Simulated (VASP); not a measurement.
A run of VASP 6.6.1 is set up as follows.

Contents of INCAR:

```
SYSTEM = Co
PREC = Accurate ; ENCUT = 520
EDIFF = 1E-6 ; ISMEAR = -1
SIGMA = 0.1 ; LREAL = .False.
LASPH = .True. ; NELM = 100
ALGO = Normal ; ISIF = 2
LWAVE = .False. ; LCHARG = .True.
GGA = RP ; LELF = .True.
LVHAR = .True. ; NBANDS = 16
```

KPOINTS

```
regular mesh
0
Gamma
  12 12 12
  0 0 0
```

Contents of POSCAR:

```
Co
1.0
    0.0000000000      2.4527638596      2.4527638596
    2.4527638596      0.0000000000      2.4527638596
    2.4527638596      2.4527638596      0.0000000000
Co
2
Direct
    0.1250000000      0.1250000000      0.1250000000
    0.8750000000      0.8750000000      0.8750000000
```

Potentials or basis: VASP PAW PBE potentials, release 64 (Co).

Launch:

```bash
$ cat potpaw_PBE.64/Co/POTCAR > POTCAR
$ mpirun -np 1 vasp_std > vasp.out
```

Question: Estimate the band gap on the k mesh.

Answer: Zero (band 9 reaches 7.03 eV, above the bottom of band 10 at 6.29 eV).

Question: Estimate the pressure.

Answer: 4.3 GPa.

Caveat: the PAW data sets were made with another functional, which shifts forces and pressure a little; the run has no spin polarisation. Spin polarisation is off, so any magnetic state and its effect on volume and gap are missing.

Cost: the RPBE single point behind this (2 atoms in its input) needed 69 s of wall time on one MPI rank of AMD EPYC 7R13. The host was shared with other jobs.
